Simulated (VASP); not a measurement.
# ZnS (P1) in VASP: single point with PBE

Aim: the single point of ZnS with PBE.

Program: VASP 6.6.1. These are calculated values, not measurements. Logs are shortened: lines on timing, memory, paths and dates and some standing lists are left out, and cuts for length are marked.

### 1 The cell of the first run

The typed cell holds 4 atoms: a = 3.811 Å, b = 3.811 Å, c = 6.234 Å, α = 90.00°, β = 90.00°, γ = 120.00°.

### 2 Single point, PBE (atom 3 (S) moved by (-0.150, +0.000) A along x and y)

File INCAR:

```
SYSTEM = ZnS
PREC = Accurate
ENCUT = 520
EDIFF = 1E-6
ISMEAR = 0
SIGMA = 0.05
LREAL = .False.
LASPH = .True.
NELM = 100
ALGO = Normal
ISIF = 2
LWAVE = .False.
LCHARG = .False.
GGA = PE
NBANDS = 26
```

File KPOINTS:

```
regular mesh
0
Gamma
  12 12 6
  0 0 0
```

File POSCAR:

```
ZnS
1.0
    3.8109987816      0.0000000000      0.0000000000
   -1.9054993908      3.3004217586      0.0000000000
    0.0000000000      0.0000000000      6.2340000000
Zn S
2 2
Direct
    0.3333333333      0.6666666667      0.0000000000
    0.6666666667      0.3333333333      0.5000000000
    0.2939735727      0.6666666667      0.3850000000
    0.6666666667      0.3333333333      0.8850000000
```

Potentials or basis: VASP PAW PBE potentials, release 64 (Zn, S).

Launch:

```bash
$ cat potpaw_PBE.64/Zn/POTCAR potpaw_PBE.64/S/POTCAR > POTCAR
$ mpirun -np 1 vasp_std > vasp.out
```

OUTCAR:

```text
SYSTEM = ZnS
   PREC = Accurate
   ENCUT = 520
   EDIFF = 1E-6
   ISMEAR = 0
   LREAL = .False.
   LASPH = .True.
   NELM = 100
   ISIF = 2
   GGA = PE

 ion  position               nearest neighbor table
   1  0.333  0.667  0.000-   4 2.31   4 2.31   4 2.31   3 2.40
   2  0.667  0.333  0.500-   3 2.19   3 2.32   4 2.40   3 2.44
   3  0.294  0.667  0.385-   2 2.19   2 2.32   1 2.40   2 2.44
   4  0.667  0.333  0.885-   1 2.31   1 2.31   1 2.31   2 2.40

  LATTYP: Found a hexagonal cell.
 ALAT       =     3.8109987816
 C/A-ratio  =     1.6357916539

  Lattice vectors:

 A1 = (   3.8109987816,   0.0000000000,   0.0000000000)
 A2 = (  -1.9054993908,   3.3004217586,   0.0000000000)
 A3 = (   0.0000000000,   0.0000000000,   6.2340000000)

Analysis of symmetry for initial positions (statically):
=====================================================================
 Subroutine PRICEL returns:
 Original cell was already a primitive cell.

 Routine SETGRP: Setting up the symmetry group for a
 hexagonal supercell.

 Subroutine GETGRP returns: Found  1 space group operations
 (whereof  1 operations were pure point group operations)
 out of a pool of 24 trial point group operations.

The static configuration has the point symmetry C_1 .

Analysis of symmetry for dynamics (positions and initial velocities):
=====================================================================
 Subroutine PRICEL returns:
 Original cell was already a primitive cell.

 Routine SETGRP: Setting up the symmetry group for a
 hexagonal supercell.

 Subroutine GETGRP returns: Found  1 space group operations
 (whereof  1 operations were pure point group operations)
 out of a pool of 24 trial point group operations.

The dynamic configuration has the point symmetry C_1 .

 Subroutine INISYM returns: Found  1 space group operations
 (whereof  1 operations are pure point group operations),
 and found     1 'primitive' translations

----------------------------------------------------------------------------------------

                                     Primitive cell

  volume of cell :      78.4106

  direct lattice vectors                    reciprocal lattice vectors
     3.810998782  0.000000000  0.000000000     0.262398405  0.151495789  0.000000000
    -1.905499391  3.300421759  0.000000000     0.000000000  0.302991579  0.000000000
     0.000000000  0.000000000  6.234000000     0.000000000  0.000000000  0.160410651

  length of vectors
     3.810998782  3.810998782  6.234000000     0.302991579  0.302991579  0.160410651

  position of ions in fractional coordinates (direct lattice)
     0.333333333  0.666666667  0.000000000
     0.666666667  0.333333333  0.500000000
     0.293973573  0.666666667  0.385000000
     0.666666667  0.333333333  0.885000000

  ion indices of the primitive-cell ions
   primitive index   ion index
                 1           1
                 2           2
                 3           3
                 4           4

----------------------------------------------------------------------------------------

 KPOINTS: regular mesh

Automatic generation of k-mesh.
 Grid dimensions read from file:
 generate k-points for:   12   12    6

 Generating k-lattice:

  Cartesian coordinates                     Fractional coordinates (reciprocal lattice)
     0.021866534  0.012624649  0.000000000     0.083333333  0.000000000  0.000000000
     0.000000000  0.025249298  0.000000000     0.000000000  0.083333333  0.000000000
     0.000000000  0.000000000  0.026735109     0.000000000  0.000000000  0.166666667

  Length of vectors
     0.025249298  0.025249298  0.026735109

  Shift w.r.t. Gamma in fractional coordinates (k-lattice)
     0.000000000  0.000000000  0.000000000

 Subroutine IBZKPT returns following result:
 ===========================================

 Found    436 irreducible k-points:

 Following reciprocal coordinates:
            Coordinates               Weight
  0.000000  0.000000  0.000000      1.000000
  0.083333  0.000000  0.000000      2.000000
  0.000000  0.083333  0.000000      2.000000
 -0.083333  0.083333  0.000000      2.000000
  0.166667  0.000000  0.000000      2.000000
  0.000000  0.166667  0.000000      2.000000
[... 16 lines left out ...]
  0.166667  0.083333  0.000000      2.000000
 -0.083333  0.250000  0.000000      2.000000
 [... further k-points ...]
   k-points           NKPTS =    436   k-points in BZ     NKDIM =    436   number of bands    NBANDS=     26
   number of dos      NEDOS =    301   number of ions     NIONS =      4
   total plane-waves  NPLWV =  37632
   dimension x,y,z NGX =    28 NGY =   28 NGZ =   48
   dimension x,y,z NGXF=    56 NGYF=   56 NGZF=   96
   ions per type =               2   2
   NGX,Y,Z   is equivalent  to a cutoff of  12.21, 12.21, 12.80 a.u.
   NGXF,Y,Z  is equivalent  to a cutoff of  24.43, 24.43, 25.60 a.u.
 SYSTEM =  ZnS
   PREC   = accura    normal or accurate (medium, high low for compatibility)
   ISTART =      0    job   : 0-new  1-cont  2-samecut
   ICHARG =      2    charge: 1-file 2-atom 10-const
   ISPIN  =      1    spin polarized calculation?
   LNONCOLLINEAR =      F non collinear calculations
   LSORBIT =      F    spin-orbit coupling
   LASPH  =      T    aspherical Exc in radial PAW
   ENCUT  =  520.0 eV  38.22 Ry    6.18 a.u.   7.09  7.09 11.59*2*pi/ulx,y,z
   NELM   =    100;   NELMIN=  2; NELMDL= -5     # of ELM steps
   EDIFF  = 0.1E-05   stopping-criterion for ELM
   LREAL  =      F    real-space projection
   EDIFFG = 0.1E-04   stopping-criterion for IOM
   NSW    =      0    number of steps for IOM
   IBRION =     -1    ionic relax: 0-MD 1-quasi-New 2-CG
   NFREE  =      0    steps in history (QN), initial steepest desc. (CG)
   ISIF   =      2    stress and relaxation
   ISYM   =      2    0-nonsym 1-usesym 2-fastsym
   POTIM  = 0.5000    time-step for ionic-motion
   TEBEG  =    0.0;   TEEND  =   0.0 temperature during run
   PSTRESS=    0.0 pullay stress
   NELECT =      36.0000    total number of electrons
   NUPDOWN=      -1.0000    fix difference up-down
   EMIN   =  10.00;   EMAX   =-10.00  energy-range for DOS
   EFERMI =   0.00;   METHOD = LEGACY
   ISMEAR =     0;   SIGMA  =   0.05  broadening in eV -4-tet -1-fermi 0-gaus
   EFERMI_NEDOS =   21; number of points for ismear=-14 and -15
   IALGO  =     38    algorithm
   IMIX   =      4    mixing-type and parameters
     AMIX     =   0.40;   BMIX     =  1.00
     AMIX_MAG =   1.60;   BMIX_MAG =  1.00
  volume/ion in A,a.u.               =      19.60       132.29
  Fermi-wavevector in a.u.,A,eV,Ry     =   1.262944  2.386617 21.701656  1.595027
  Thomas-Fermi vector in A             =   2.396326
   LORBIT       =      0    0 simple, 1 ext, 2 COOP (PROOUT), +10 PAW based schemes
   GGA     = PE    functional components
   LHFCALC =     F    Hartree Fock is set to
   AEXX    =    0.0000 exact exchange contribution
   IVDW    =     0    specifies the selected vdW correction
   LEPSILON=     F    determine dielectric tensor
   LRPA    =     F    only Hartree local field effects (RPA)
 non-spin polarized calculation
 Gauss-broadening in eV      SIGMA  =   0.05
  energy-cutoff  :      520.00
  volume of cell :       78.41
 maximum number of plane-waves:      2133
   NGX = 15   NGY = 15   NGZ = 23

 number of electron      35.9999977 magnetization

 Free energy of the ion-electron system (eV)
  ---------------------------------------------------
  ext. energy  EPLUGINS =         0.00000000
  ---------------------------------------------------
  free energy    TOTEN  =       -13.56865445 eV

  energy without entropy =      -13.56865445  energy(sigma->0) =      -13.56865445

 E-fermi :   2.3954     XC(G=0):  -9.6512

 val. band max:        2.1931450940   @ k =   0.0000   0.0000   0.0000
 cond. band min:       4.4129737722   @ k =   0.0000   0.0000   0.0000
 fundamental gap:      2.2198286782
 Fermi energy:         2.3953614275

 k-point     1 :       0.0000    0.0000    0.0000
  band No.  band energies     occupation
      1     -11.0443      2.00000
      2     -10.1222      2.00000
      3      -4.3037      2.00000
      4      -4.2033      2.00000
      5      -4.1819      2.00000
      6      -4.1590      2.00000
[... 18 lines left out ...]
     25      10.1198      0.00000
     26      11.4093      0.00000

 k-point     2 :       0.0833    0.0000    0.0000
  band No.  band energies     occupation
      1     -10.9953      2.00000
      2     -10.0943      2.00000
      3      -4.3047      2.00000
      4      -4.1890      2.00000
      5      -4.1767      2.00000
      6      -4.1481      2.00000
[... 18 lines left out ...]
     25      10.0456      0.00000
     26      11.1965      0.00000

 k-point     3 :       0.0000    0.0833    0.0000
  band No.  band energies     occupation
      1     -10.9964      2.00000
      2     -10.0941      2.00000
      3      -4.3012      2.00000
      4      -4.1995      2.00000
      5      -4.1697      2.00000
      6      -4.1497      2.00000
[... 18 lines left out ...]
     25      10.2076      0.00000
     26      11.1103      0.00000

 k-point     4 :      -0.0833    0.0833    0.0000
  band No.  band energies     occupation
      1     -10.9978      2.00000
      2     -10.0943      2.00000
      3      -4.2961      2.00000
      4      -4.2043      2.00000
      5      -4.1773      2.00000
      6      -4.1483      2.00000
[... 18 lines left out ...]
     25      10.3031      0.00000
     26      11.0312      0.00000

 k-point     5 :       0.1667    0.0000    0.0000
  band No.  band energies     occupation
      1     -10.8547      2.00000
      2     -10.0187      2.00000
      3      -4.3035      2.00000
      4      -4.1625      2.00000
      5      -4.1508      2.00000
      6      -4.1176      2.00000
[... 18 lines left out ...]
     25      10.4432      0.00000
     26      10.6086      0.00000

 k-point     6 :       0.0000    0.1667    0.0000
  band No.  band energies     occupation
      1     -10.8593      2.00000
      2     -10.0178      2.00000
      3      -4.2946      2.00000
      4      -4.1878      2.00000
      5      -4.1415      2.00000
      6      -4.1160      2.00000
[... 427 lines left out ...]
 k-point    21 :      -0.0833    0.1667    0.0000
  band No.  band energies     occupation
      1     -10.9076      2.00000
      2     -10.0419      2.00000
      3      -4.2851      2.00000
      4      -4.2048      2.00000
      5      -4.1582      2.00000
      6      -4.1329      2.00000
[... 18 lines left out ...]
     25      10.6117      0.00000
     26      10.7812      0.00000

 k-point    22 :      -0.1667    0.0833    0.0000
  band No.  band energies     occupation
      1     -10.9044      2.00000
      2     -10.0424      2.00000
      3      -4.2952      2.00000
      4      -4.1842      2.00000
      5      -4.1661      2.00000
      6      -4.1290      2.00000
[... 18 lines left out ...]
     25      10.5352      0.00000
     26      10.7349      0.00000

 k-point    23 :       0.1667    0.0833    0.0000
  band No.  band energies     occupation
      1     -10.7225      2.00000
      2      -9.9550      2.00000
      3      -4.2929      2.00000
      4      -4.1475      2.00000
      5      -4.1224      2.00000
      6      -4.0834      2.00000
[... 18 lines left out ...]
     25      10.5379      0.00000
     26      10.8152      0.00000

 k-point    24 :      -0.0833    0.2500    0.0000
  band No.  band energies     occupation
      1     -10.7376      2.00000
      2      -9.9526      2.00000
      3      -4.2771      2.00000
      4      -4.1814      2.00000
      5      -4.1234      2.00000
      6      -4.1054      2.00000
[... 18 lines left out ...]
     25      10.6541      0.00000
     26      11.0205      0.00000

 [... further k-points ...]

------------------------ aborting loop because EDIFF is reached ----------------------------------------

  FORCE on cell =-STRESS in cart. coord.  units (eV):
  Direction    XX          YY          ZZ          XY          YZ          ZX
  --------------------------------------------------------------------------------------
  -------------------------------------------------------------------------------------
  Total        1.9904776      1.7267121      0.6367760      1.1371723     -0.1725947     -0.5989374
  in kB       40.6717463     35.2821842     13.0113459     23.2360237     -3.5266557    -12.2381841
  external PRESSURE =      29.6550922 kB  Pullay stress =       0.0000000 kB

 VOLUME and BASIS-vectors are now :
 -----------------------------------------------------------------------------
  energy-cutoff  :      520.00
  volume of cell :       78.41
      direct lattice vectors                 reciprocal lattice vectors
     3.810998782  0.000000000  0.000000000     0.262398405  0.151495789  0.000000000
    -1.905499391  3.300421759  0.000000000     0.000000000  0.302991579  0.000000000
     0.000000000  0.000000000  6.234000000     0.000000000  0.000000000  0.160410651

 POSITION                                       TOTAL-FORCE (eV/Angst)
 -----------------------------------------------------------------------------------
     -0.00000      2.20028      0.00000        -0.046377     -0.002219      0.333308
      1.90550      1.10014      3.11700        -1.027041     -0.254429      0.458908
     -0.15000      2.20028      2.40009         1.157506      0.264616     -0.476488
      1.90550      1.10014      5.51709        -0.084088     -0.007967     -0.315728
 -----------------------------------------------------------------------------------
    total drift:                               -0.000095      0.000040      0.000338

  FREE ENERGIE OF THE ION-ELECTRON SYSTEM (eV)
  ---------------------------------------------------
  free  energy   TOTEN  =       -13.5686544523 eV

  energy  without entropy=      -13.5686544522  energy(sigma->0) =      -13.56865445
```

It took 23 min on 1 thread of AMD EPYC 7R13, shared host; peak memory 0.72 GiB.

Results:

```yaml
Free_energy: -13.5687 eV
Pressure: 3.0 GPa
Largest_force: 1.279 eV/Å
Band_gap_on_the_k_mesh: 2.22 eV
```

Forces on the atoms (eV/Å):
```
Zn  -0.046 -0.002  0.333
Zn  -1.027 -0.254  0.459
S    1.158  0.265 -0.476
S   -0.084 -0.008 -0.316
```

Stress tensor (GPa, compression positive):
```
 4.07  2.32 -1.22
 2.32  3.53 -0.35
-1.22 -0.35  1.30
```

Levels at points of the mesh, in eV from the valence-band top:
| k point | band 14 | band 15 | band 16 | band 17 | band 18 | band 19 | band 20 | band 21 | band 22 | band 23 |
| --- | --- | --- | --- | --- | --- | --- | --- | --- | --- | --- |
| (0.00, 0.00, 0.00) | -1.03 | -0.76 | -0.10 | -0.02 | 0.00 | 2.22 | 2.98 | 6.27 | 6.29 | 6.55 |
| (0.50, 0.00, 0.00) | -4.40 | -3.05 | -2.26 | -1.79 | -1.00 | 3.65 | 4.40 | 5.49 | 7.01 | 7.21 |
| (0.00, 0.50, 0.00) | -4.25 | -3.21 | -2.24 | -1.60 | -0.98 | 3.58 | 4.21 | 5.13 | 7.04 | 7.49 |
| (0.50, 0.50, 0.00) | -4.04 | -3.31 | -2.29 | -1.39 | -1.01 | 3.50 | 4.07 | 4.82 | 7.08 | 7.65 |
| (0.00, 0.00, 0.50) | -2.78 | -0.69 | -0.50 | -0.48 | -0.28 | 3.47 | 3.49 | 6.38 | 6.58 | 6.71 |
| (0.50, 0.00, 0.50) | -4.95 | -1.71 | -1.69 | -1.54 | -1.44 | 3.40 | 3.63 | 5.05 | 5.29 | 8.93 |
| (0.00, 0.50, 0.50) | -4.92 | -1.81 | -1.68 | -1.57 | -1.41 | 3.55 | 3.58 | 5.06 | 5.11 | 8.94 |
| (0.50, 0.50, 0.50) | -4.70 | -1.77 | -1.68 | -1.65 | -1.53 | 3.54 | 3.76 | 4.92 | 5.18 | 8.91 |

Caveat: the cell differs from its parent crystal (atom 3 (S) moved by (-0.150, +0.000) A along x and y); forces of over 1 eV/Å act on the atoms, so gaps and moduli don't describe the material at rest. A k mesh can miss the band edges.
